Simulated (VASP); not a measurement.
Here is a VASP 6.6.1 calculation.

The input INCAR:

```
SYSTEM = BN
ALGO = Normal
EDIFF = 1E-7
EDIFFG = -0.002
ENCUT = 600
GGA = PE
GGA_COMPAT = .FALSE.
IBRION = 2
ISIF = 3
ISMEAR = 0
IVDW = 12
LASPH = .TRUE.
LCHARG = .FALSE.
LREAL = .FALSE.
LWAVE = .FALSE.
NELM = 120
NELMIN = 4
NSW = 80
PREC = Accurate
PSTRESS = 95.0
SIGMA = 0.01
```

File KPOINTS:

```
k-points
0
G
  12 12 4
  0 0 0
```

POSCAR

```
BN
1.0
    2.4942314994      0.0000000000      0.0000000000
   -1.2471157497      2.1600678414      0.0000000000
    0.0000000000      0.0000000000      5.9192124998
B N
2 2
Direct
    0.3333333333      0.6666666667      0.0000000000
    0.6666666667      0.3333333333      0.5000000000
    0.6666666667      0.3333333333      0.0000000000
    0.3333333333      0.6666666667      0.5000000000
```

Potentials or basis: VASP PAW PBE potentials, release 64 (B, N).

The run is started by

```console
$ cat potpaw_PBE.64/B/POTCAR potpaw_PBE.64/N/POTCAR > POTCAR
$ mpirun -np 1 vasp_std > vasp.out
```

Estimate the dispersion energy per atom.

-0.171 eV.

Estimate the band gap on the k mesh.

4.10 eV (least direct gap 4.33 eV).

Estimate the relaxed cell.

a = 2.488 Å, b = 2.488 Å, c = 5.694 Å, α = 90.00°, β = 90.00°, γ = 120.00°.

Estimate the space group after relaxing (to 0.1 Å).

P6_3/mmc (No. 194).

Final structure:
```yaml
crystal:
  lattice:
    - [2.48824, 0.00000, 0.00000]
    - [-1.24412, 2.15488, 0.00000]
    - [0.00000, 0.00000, 5.69418]
  atoms:
    - { symbol: B, position: [0.33333, 0.66667, 0.00000] }
    - { symbol: B, position: [0.66667, 0.33333, 0.50000] }
    - { symbol: N, position: [0.66667, 0.33333, 0.00000] }
    - { symbol: N, position: [0.33333, 0.66667, 0.50000] }
```

Caveat: the cell is relaxed towards a set pressure, so the run minimises the enthalpy, not the energy. A k mesh can miss the band edges.

Cost: the PBE+D3(BJ) cell relaxation behind this (4 atoms in its input) took 3 min of wall time on one MPI rank of Intel Xeon (Emerald Rapids). The host was shared, so the time is rough.
